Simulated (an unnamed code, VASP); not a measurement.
**FeSb2Se4: VASP beside the unnamed code**

```
CELL_PARAMETERS angstrom
0.00000 5.83493 0.00000
5.83493 0.00000 0.00000
2.91747 2.91747 -5.53064
ATOMIC_POSITIONS crystal
Se 0.38200 0.36100 0.76600
Se 0.63900 0.14800 0.23400
Se 0.85200 0.87300 0.76600
Se 0.12700 0.61800 0.23400
Fe 0.25000 0.75000 0.50000
Sb 0.75000 0.25000 0.50000
Sb 0.00000 0.00000 0.00000
```

Alike in both runs: task single point; functional r2SCAN; k mesh 4 × 4 × 4; occupations fermi-dirac, width 0.1 eV; no spin polarisation.

|  | VASP | unnamed code |
| --- | --- | --- |
| version | VASP 6.6.1 | unnamed code |
| potentials or method | VASP PAW PBE potentials, release 64 (Se, Fe, Sb), cutoff 520 eV | PAW plane waves |
| valence electrons in the cell | 42 | 110 |

The unnamed code gave:

- gap on the k mesh at the Fermi level (eV): none
- pressure (GPa): 10.0
- traceless stress, the component that is largest in VASP (GPa): 0.78
- rms of the force components (eV/Å): 1.594

Q: Which values does VASP return?

A: gap on the k mesh at the Fermi level (eV): none; pressure (GPa): 10.2; traceless stress, the component that is largest in VASP (GPa): 0.78; rms of the force components (eV/Å): 1.610.

VASP's potentials were made for PBE, not for r2SCAN. Atom by atom the forces differ by 0.019 eV/Å (rms over components). A gap of «none» marks a metal or a gap that the smearing closes. VASP's potentials hold 42 valence electrons a cell and the unnamed code's 110, so a difference there can come from the potentials and not from the codes.

Neither program's run includes spin-orbit coupling.

Cost of the runs:

|  | VASP | unnamed code |
| --- | --- | --- |
| wall time | not given | 98 s |
| run on | 1 core | 1 thread |
| processor | Intel Xeon Platinum 8259CL (Skylake/Cascade Lake) | Arm Neoverse V2 |
| launch command | `mpirun -np 1 vasp_std > vasp.out` | `dft run input.yaml --threads 1 --pin off --max-ram 2560MiB --backend cpu --events-out ev --progress --plain --runs-dir out` |

Each run was timed once on a host shared with other jobs, which can slow it. A time includes anything else that the run computed. The unnamed code was a development build. These times show the scale of the cost.
